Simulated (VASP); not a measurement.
A run of VASP 6.6.1 is set up as follows.

INCAR

```
SYSTEM = Ge
PREC = Accurate ; ENCUT = 600
EDIFF = 1E-6 ; ISMEAR = 0
SIGMA = 0.1 ; LREAL = .FALSE.
LASPH = .TRUE. ; NELM = 60
ALGO = Fast ; ISIF = 3
LWAVE = .FALSE. ; LCHARG = .FALSE.
GGA = PE ; IBRION = 2
NSW = 90 ; EDIFFG = -0.04
```

File KPOINTS:

```
Automatic mesh
0
G
  6 6 6
  0 0 0
```

File POSCAR:

```
Ge
1.0
   -3.1825548000      3.1825548000      2.2037298000
    3.1825548000     -3.1825548000      2.2037298000
    3.1825548000      3.1825548000     -2.2037298000
Ge
6
Direct
    0.0000000000      0.0000000000      0.0000000000
    0.7500000000      0.2500000000      0.5000000000
    0.3750000000      0.6250000000      0.7500000000
    0.3750000000      0.1250000000      0.7500000000
    0.3750000000      0.6250000000      0.2500000000
    0.8750000000      0.6250000000      0.2500000000
```

Potentials or basis: VASP PAW PBE potentials, release 64 (Ge_d).

Launch:

```sh
$ cat potpaw_PBE.64/Ge_d/POTCAR > POTCAR
$ mpirun -np 1 vasp_std > vasp.out
```

(1) Estimate the space group after relaxing (to 0.1 Å).

(2) Estimate the band gap on the k mesh.

(3) What does it give for the relaxed volume?

(4) Estimate the relaxed cell.

Results:

(1) I4_1/amd (No. 141).

(2) zero (bands 42 and 43 overlap by 2.40 eV).

(3) 21.19 Å³/atom.

(4) a = 5.697 Å, b = 5.697 Å, c = 5.697 Å, α = 99.95°, β = 99.95°, γ = 130.88°.

Caveat: the volume moved by over 15 % at a fixed basis, so the end points are rough.

Run time: the PBE cell relaxation behind this (6 atoms in its input) took 25 min on one MPI rank of virtual AMD Turin. The host was shared, so the time is rough.
